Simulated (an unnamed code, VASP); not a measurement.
**Si2Mo in VASP and in the unnamed code**

```
CELL_PARAMETERS angstrom
-1.59506 1.59506 3.91058
1.59506 -1.59506 3.91058
1.59506 1.59506 -3.91058
ATOMIC_POSITIONS crystal
Si 0.33504 0.33504 0.00000
Si 0.66496 0.66496 0.00000
Mo 0.00000 0.00000 0.00000
```

Alike in both runs: functional PBEsol; k mesh 14 × 14 × 14; occupations gaussian, width 0.05 eV; no spin polarisation.

The unnamed code relaxed the structure, and its values are those at the end. VASP's run is a single point on that final structure, the one shown.

```csv
,VASP,unnamed code
version,VASP 6.6.1,unnamed code
potentials or method,"VASP PAW PBE potentials, release 64 (Si, Mo_sv)","scalar-relativistic, plane waves, PAW"
plane-wave cutoff (eV),520,420
valence electrons in the cell,22,22
```

|  | VASP | unnamed code | unnamed code less VASP |
| --- | --- | --- | --- |
| gap on the k mesh at the Fermi level (eV) | none | none | - |
| pressure (GPa) | 0.4 | 0.0 | -0.39 |

VASP's potentials were made for PBE, not for PBEsol. A gap of «none» marks a metal or a gap that the smearing closes.

Time and hardware:

|  | VASP | unnamed code |
| --- | --- | --- |
| wall time | not given | 15 s |
| run on | 1 core | 8 threads |
| processor | Intel Xeon 6975P-C (Granite Rapids) | Intel Xeon at 2.5 GHz (Skylake/Cascade Lake) |
| launch command | `mpirun -np 1 vasp_std > vasp.out` | `dft run input.yaml --threads 8 --pin off --max-ram 15360MiB --backend cpu --events-out ev --progress --plain --runs-dir out` |

Each time is that of a single run on a host shared with other jobs, which can slow it. The unnamed code's time covers its whole relaxation, of 5 steps. The unnamed code was a development build.
